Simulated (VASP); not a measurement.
# SrCoSe (P-6m2) in VASP: single point with PBE

Aim: the single point of SrCoSe with PBE.

Program: VASP 6.6.1. These are calculated values, not measurements. Logs are shortened: lines on timing, memory, paths and dates and some standing lists are left out, and cuts for length are marked.

## (1) The cell of the first run

The structure is hexagonal, space group P-6m2 (No. 187). Conventional cell: a = 4.462 Å, b = 4.462 Å, c = 4.423 Å, α = 90.00°, β = 90.00°, γ = 120.00°. Within 4.5 Å of Sr (site symmetry -6m2) lie 6 Co at 3.40 Å and 6 Se at 3.40 Å and 8 Sr at 4.42 to 4.46 Å. Co (site symmetry -6m2) has 3 Se at 2.58 Å and 6 Sr at 3.40 Å within 3.4 Å. Se (site symmetry -6m2) has 3 Co at 2.58 Å and 6 Sr at 3.40 Å within 3.4 Å.

The cell was generated, and may not be a known phase.

## (2) Single point, PBE, collinear spin, ferromagnetic start

The input, INCAR:

```
PREC     = Accurate       # precision mode
ENCUT    = 600            # plane-wave cutoff, eV
EDIFF    = 1E-6           # SCF threshold, eV
ISMEAR   = 0              # smearing method
SIGMA    = 0.1            # smearing width, eV
LREAL    = F              # projectors in reciprocal space
LASPH    = T              # aspherical terms in the spheres
NELM     = 200            # most SCF steps
ALGO     = Normal         # electronic algorithm
ISIF     = 2              # what is computed and relaxed
LWAVE    = F              # write WAVECAR
LCHARG   = T              # write CHGCAR
ISPIN    = 2              # spin polarisation
MAGMOM   = 0 3 0          # initial moments
LORBIT   = 11             # projections on sites
LMAXMIX  = 4              # l up to which the mixer works
GGA      = PE             # functional
LELF     = T              # ELF
LVHAR    = T            
NBANDS   = 24             # bands
GGA_COMPAT= F
```

The input, KPOINTS:

```
Automatic mesh
0
Gamma
  6 6 4
```

The input, POSCAR:

```
SrCoSe
1.0
    4.4617455800      0.0000000000      0.0000000000
   -2.2308727900      3.8639850200      0.0000000000
    0.0000000000      0.0000000000      4.4228774100
Sr Co Se
1 1 1
Direct
    0.6666666700      0.3333333300      0.0000000000
    0.0000000000      0.0000000000      0.5000000000
    0.3333333300      0.6666666700      0.5000000000
```

Potentials or basis: VASP PAW PBE potentials, release 64 (Sr_sv, Co, Se).

Run with:

```bash
$ cat potpaw_PBE.64/Sr_sv/POTCAR potpaw_PBE.64/Co/POTCAR potpaw_PBE.64/Se/POTCAR > POTCAR
$ mpirun -np 1 vasp_std > vasp.out
```

OUTCAR:

```text
PREC = Accurate
   ENCUT = 600
   EDIFF = 1E-6
   ISMEAR = 0
   LREAL = F
   LASPH = T
   NELM = 200
   ISIF = 2
   ISPIN = 2
   LORBIT = 11
   GGA = PE

 ion  position               nearest neighbor table
   1  0.667  0.333  0.000-   2 3.40   2 3.40   3 3.40   3 3.40   3 3.40   3 3.40   2 3.40   2 3.40
                             2 3.40   2 3.40   3 3.40   3 3.40
   2  0.000  0.000  0.500-   3 2.58   3 2.58   3 2.58   1 3.40   1 3.40   1 3.40   1 3.40   1 3.40
                             1 3.40
   3  0.333  0.667  0.500-   2 2.58   2 2.58   2 2.58   1 3.40   1 3.40   1 3.40   1 3.40   1 3.40
                             1 3.40

  LATTYP: Found a hexagonal cell.
 ALAT       =     4.4617455800
 C/A-ratio  =     0.9912885732

  Lattice vectors:

 A1 = (   4.4617455800,   0.0000000000,   0.0000000000)
 A2 = (  -2.2308727900,   3.8639850200,   0.0000000000)
 A3 = (   0.0000000000,   0.0000000000,   4.4228774100)

Analysis of symmetry for initial positions (statically):
=====================================================================
 Subroutine PRICEL returns:
 Original cell was already a primitive cell.

 Routine SETGRP: Setting up the symmetry group for a
 hexagonal supercell.

 Subroutine GETGRP returns: Found 12 space group operations
 (whereof 12 operations were pure point group operations)
 out of a pool of 24 trial point group operations.

The static configuration has the point symmetry D_3h.

Analysis of symmetry for dynamics (positions and initial velocities):
=====================================================================
 Subroutine PRICEL returns:
 Original cell was already a primitive cell.

 Routine SETGRP: Setting up the symmetry group for a
 hexagonal supercell.

 Subroutine GETGRP returns: Found 12 space group operations
 (whereof 12 operations were pure point group operations)
 out of a pool of 24 trial point group operations.

The dynamic configuration has the point symmetry D_3h.

Analysis of structural, dynamic, and magnetic symmetry:
=====================================================================
 Subroutine PRICEL returns:
 Original cell was already a primitive cell.

 Routine SETGRP: Setting up the symmetry group for a
 hexagonal supercell.

 Subroutine GETGRP returns: Found 12 space group operations
 (whereof 12 operations were pure point group operations)
 out of a pool of 24 trial point group operations.

The overall configuration has the point symmetry D_3h.

 Subroutine INISYM returns: Found 12 space group operations
 (whereof 12 operations are pure point group operations),
 and found     1 'primitive' translations

----------------------------------------------------------------------------------------

                                     Primitive cell

  volume of cell :      76.2509

  direct lattice vectors                    reciprocal lattice vectors
     4.461745580  0.000000000  0.000000000     0.224127526  0.129400088  0.000000000
    -2.230872790  3.863985020  0.000000000     0.000000000  0.258800175  0.000000000
     0.000000000  0.000000000  4.422877410     0.000000000  0.000000000  0.226097155

  length of vectors
     4.461745580  4.461745582  4.422877410     0.258800175  0.258800175  0.226097155

  position of ions in fractional coordinates (direct lattice)
     0.666666670  0.333333330  0.000000000
     0.000000000  0.000000000  0.500000000
     0.333333330  0.666666670  0.500000000

  ion indices of the primitive-cell ions
   primitive index   ion index
                 1           1
                 2           2
                 3           3

----------------------------------------------------------------------------------------

 KPOINTS: Automatic mesh

Automatic generation of k-mesh.
 Grid dimensions read from file:
 generate k-points for:    6    6    4

 Generating k-lattice:

  Cartesian coordinates                     Fractional coordinates (reciprocal lattice)
     0.037354588  0.021566681  0.000000000     0.166666667  0.000000000  0.000000000
     0.000000000  0.043133363  0.000000000     0.000000000  0.166666667  0.000000000
     0.000000000  0.000000000  0.056524289     0.000000000  0.000000000  0.250000000

  Length of vectors
     0.043133363  0.043133363  0.056524289

  Shift w.r.t. Gamma in fractional coordinates (k-lattice)
     0.000000000  0.000000000  0.000000000

 Subroutine IBZKPT returns following result:
 ===========================================

 Found     21 irreducible k-points:

 Following reciprocal coordinates:
            Coordinates               Weight
  0.000000  0.000000  0.000000      1.000000
  0.166667  0.000000  0.000000      6.000000
  0.333333  0.000000  0.000000      6.000000
  0.500000  0.000000  0.000000      3.000000
  0.166667  0.166667  0.000000      6.000000
  0.333333  0.166667  0.000000     12.000000
[... 13 lines left out ...]
  0.333333  0.166667  0.500000     12.000000
  0.333333  0.333333  0.500000      2.000000
   k-points           NKPTS =     21   k-points in BZ     NKDIM =     21   number of bands    NBANDS=     24
   number of dos      NEDOS =    301   number of ions     NIONS =      3
   total plane-waves  NPLWV =  46656
   dimension x,y,z NGX =    36 NGY =   36 NGZ =   36
   dimension x,y,z NGXF=    72 NGYF=   72 NGZF=   72
   ions per type =               1   1   1
   NGX,Y,Z   is equivalent  to a cutoff of  13.41, 13.41, 13.53 a.u.
   NGXF,Y,Z  is equivalent  to a cutoff of  26.83, 26.83, 27.06 a.u.
 SYSTEM =  unknown system
   PREC   = accura    normal or accurate (medium, high low for compatibility)
   ISTART =      0    job   : 0-new  1-cont  2-samecut
   ICHARG =      2    charge: 1-file 2-atom 10-const
   ISPIN  =      2    spin polarized calculation?
   LNONCOLLINEAR =      F non collinear calculations
   LSORBIT =      F    spin-orbit coupling
   LASPH  =      T    aspherical Exc in radial PAW
   ENCUT  =  600.0 eV  44.10 Ry    6.64 a.u.   8.91  8.91  8.83*2*pi/ulx,y,z
   NELM   =    200;   NELMIN=  2; NELMDL= -5     # of ELM steps
   EDIFF  = 0.1E-05   stopping-criterion for ELM
   LREAL  =      F    real-space projection
   EDIFFG = 0.1E-04   stopping-criterion for IOM
   NSW    =      0    number of steps for IOM
   IBRION =     -1    ionic relax: 0-MD 1-quasi-New 2-CG
   NFREE  =      0    steps in history (QN), initial steepest desc. (CG)
   ISIF   =      2    stress and relaxation
   ISYM   =      2    0-nonsym 1-usesym 2-fastsym
   POTIM  = 0.5000    time-step for ionic-motion
   TEBEG  =    0.0;   TEEND  =   0.0 temperature during run
   PSTRESS=    0.0 pullay stress
   NELECT =      25.0000    total number of electrons
   NUPDOWN=      -1.0000    fix difference up-down
   EMIN   =  10.00;   EMAX   =-10.00  energy-range for DOS
   EFERMI =   0.00;   METHOD = LEGACY
   ISMEAR =     0;   SIGMA  =   0.10  broadening in eV -4-tet -1-fermi 0-gaus
   EFERMI_NEDOS =   21; number of points for ismear=-14 and -15
   IALGO  =     38    algorithm
   IMIX   =      4    mixing-type and parameters
     AMIX     =   0.40;   BMIX     =  1.00
     AMIX_MAG =   1.60;   BMIX_MAG =  1.00
  volume/ion in A,a.u.               =      25.42       171.52
  Fermi-wavevector in a.u.,A,eV,Ry     =   1.128859  2.133235 17.338219  1.274323
  Thomas-Fermi vector in A             =   2.265551
   LORBIT       =     11    0 simple, 1 ext, 2 COOP (PROOUT), +10 PAW based schemes
   GGA     = PE    functional components
   LHFCALC =     F    Hartree Fock is set to
   AEXX    =    0.0000 exact exchange contribution
   IVDW    =     0    specifies the selected vdW correction
   LEPSILON=     F    determine dielectric tensor
   LRPA    =     F    only Hartree local field effects (RPA)
 spin polarized calculation
 Gauss-broadening in eV      SIGMA  =   0.10
  energy-cutoff  :      600.00
  volume of cell :       76.25
 maximum number of plane-waves:      2568
 NGX is ok and might be reduce to    36
   NGX = 17   NGY = 17   NGZ = 17

 number of electron      24.9999999 magnetization       1.0335950

 Free energy of the ion-electron system (eV)
  ---------------------------------------------------
  ext. energy  EPLUGINS =         0.00000000
  ---------------------------------------------------
  free energy    TOTEN  =       -13.86891446 eV

  energy without entropy =      -13.84489555  energy(sigma->0) =      -13.85690500

 E-fermi :   4.2233     XC(G=0):  -9.4174

 val. band max:        4.2167877717   @ k =   0.3333   0.0000   0.2500
 cond. band min:       4.2304216120   @ k =   0.1667   0.0000   0.5000
 fundamental gap:      0.0136338403
 Fermi energy:         4.2233128670

 spin component 1

 k-point     1 :       0.0000    0.0000    0.0000
  band No.  band energies     occupation
      1     -31.6310      1.00000
      2     -13.6272      1.00000
      3     -13.5921      1.00000
      4     -13.5921      1.00000
      5      -9.6260      1.00000
      6       0.1647      1.00000
[... 16 lines left out ...]
     23      10.9793      0.00000
     24      14.1942      0.00000
[... 516 lines left out ...]
      1     -31.6215      1.00000
      2     -13.6972      1.00000
      3     -13.6631      1.00000
      4     -13.6530      1.00000
      5      -9.2380      1.00000
      6      -0.9689      1.00000
[... 16 lines left out ...]
     23      12.7330      0.00000
     24      13.2274      0.00000
 Fermi energy:         4.2233128670

 spin component 2

 k-point     1 :       0.0000    0.0000    0.0000
  band No.  band energies     occupation
      1     -31.6672      1.00000
      2     -13.6664      1.00000
      3     -13.6406      1.00000
      4     -13.6406      1.00000
      5      -9.5948      1.00000
      6       0.3874      1.00000
[... 16 lines left out ...]
     23      10.8869      0.00000
     24      14.2181      0.00000
[... 517 lines left out ...]
      2     -13.7377      1.00000
      3     -13.7135      1.00000
      4     -13.7062      1.00000
      5      -9.2040      1.00000
      6      -0.9053      1.00000
[... 16 lines left out ...]
     23      12.5015      0.00000
     24      13.3661      0.00000

------------------------ aborting loop because EDIFF is reached ----------------------------------------

  FORCE on cell =-STRESS in cart. coord.  units (eV):
  Direction    XX          YY          ZZ          XY          YZ          ZX
  --------------------------------------------------------------------------------------
  -------------------------------------------------------------------------------------
  Total       -4.6316835     -4.6316835     -1.4358999      0.0000000     -0.0000000      0.0000000
  in kB      -97.3204969    -97.3204970    -30.1709943      0.0000000     -0.0000000      0.0000000
  external PRESSURE =     -74.9373294 kB  Pullay stress =       0.0000000 kB

 VOLUME and BASIS-vectors are now :
 -----------------------------------------------------------------------------
  energy-cutoff  :      600.00
  volume of cell :       76.25
      direct lattice vectors                 reciprocal lattice vectors
     4.461745580  0.000000000  0.000000000     0.224127526  0.129400088  0.000000000
    -2.230872790  3.863985020  0.000000000     0.000000000  0.258800175  0.000000000
     0.000000000  0.000000000  4.422877410     0.000000000  0.000000000  0.226097155

 POSITION                                       TOTAL-FORCE (eV/Angst)
 -----------------------------------------------------------------------------------
      2.23087      1.28799      0.00000         0.000000      0.000000      0.000000
      0.00000      0.00000      2.21144        -0.000000      0.000000      0.000000
     -0.00000      2.57599      2.21144        -0.000000     -0.000000      0.000000
 -----------------------------------------------------------------------------------
    total drift:                               -0.000009      0.000005      0.000000

  FREE ENERGIE OF THE ION-ELECTRON SYSTEM (eV)
  ---------------------------------------------------
  free  energy   TOTEN  =       -13.8689144602 eV

  energy  without entropy=      -13.8448955486  energy(sigma->0) =      -13.85690500

 total charge

# of ion       s       p       d       tot
------------------------------------------
    1        2.010   5.759   0.193   7.963
    2        0.342   0.221   7.412   7.974
    3        1.435   2.309   0.046   3.789
--------------------------------------------------
tot          3.787   8.289   7.651  19.727

 magnetization (x)

# of ion       s       p       d       tot
------------------------------------------
    1       -0.007  -0.009  -0.036  -0.052
    2       -0.003  -0.001   1.272   1.268
    3        0.002   0.034  -0.006   0.029
--------------------------------------------------
tot         -0.008   0.024   1.230   1.245
```

Run time: 1.9 min. Hardware: 1 thread of Intel Xeon (Emerald Rapids), shared host; peak memory 0.29 GiB.

What came out:

- Free energy: -13.8689 eV
- Pressure: -7.5 GPa
- Band gap on the k mesh: zero (filled and empty bands overlap)
- Net moment: 1.03 μB per cell
- Site moments: Sr -0.05; Co +1.27; Se +0.03 μB
- Valence electrons inside the program's atomic spheres: Sr 7.96; Co 7.97; Se 3.79

Levels at points of the mesh, in eV from the Fermi level:
Spin up:
```csv
k point,band 9,band 10,band 11,band 12,band 13,band 14,band 15,band 16,band 17,band 18
"(0.00, 0.00, 0.00)",-2.05,-1.38,-1.38,-0.76,-0.29,-0.29,1.40,3.44,3.44,4.29
"(0.50, 0.00, 0.00)",-1.81,-1.54,-1.48,-1.21,-0.84,0.80,2.43,3.00,4.03,4.04
"(0.00, 0.00, 0.50)",-1.51,-1.51,-1.12,-0.04,-0.04,0.62,2.32,2.46,2.46,3.05
"(0.50, 0.00, 0.50)",-1.60,-1.45,-1.38,-1.09,-1.07,0.26,1.76,4.82,5.02,5.30
```
Spin down:
| k point | band 9 | band 10 | band 11 | band 12 | band 13 | band 14 | band 15 | band 16 |
| --- | --- | --- | --- | --- | --- | --- | --- | --- |
| (0.00, 0.00, 0.00) | -2.00 | -0.31 | -0.27 | -0.27 | 0.63 | 0.63 | 1.64 | 3.45 |
| (0.50, 0.00, 0.00) | -1.28 | -0.61 | -0.44 | -0.09 | 0.20 | 1.28 | 2.35 | 2.92 |
| (0.00, 0.00, 0.50) | -0.52 | -0.52 | -0.09 | 0.72 | 0.89 | 0.89 | 1.93 | 2.58 |
| (0.50, 0.00, 0.50) | -0.56 | -0.47 | -0.38 | -0.28 | -0.12 | 0.28 | 2.02 | 4.79 |

Caveat: the stress differs along the axes, from -10 to -3 GPa; a cell with one magnetic atom can't hold antiferromagnetic order, which such compounds often take. With open d or f shells a metallic result of PBE can be an artefact of self-interaction; +U or a hybrid may open a gap.
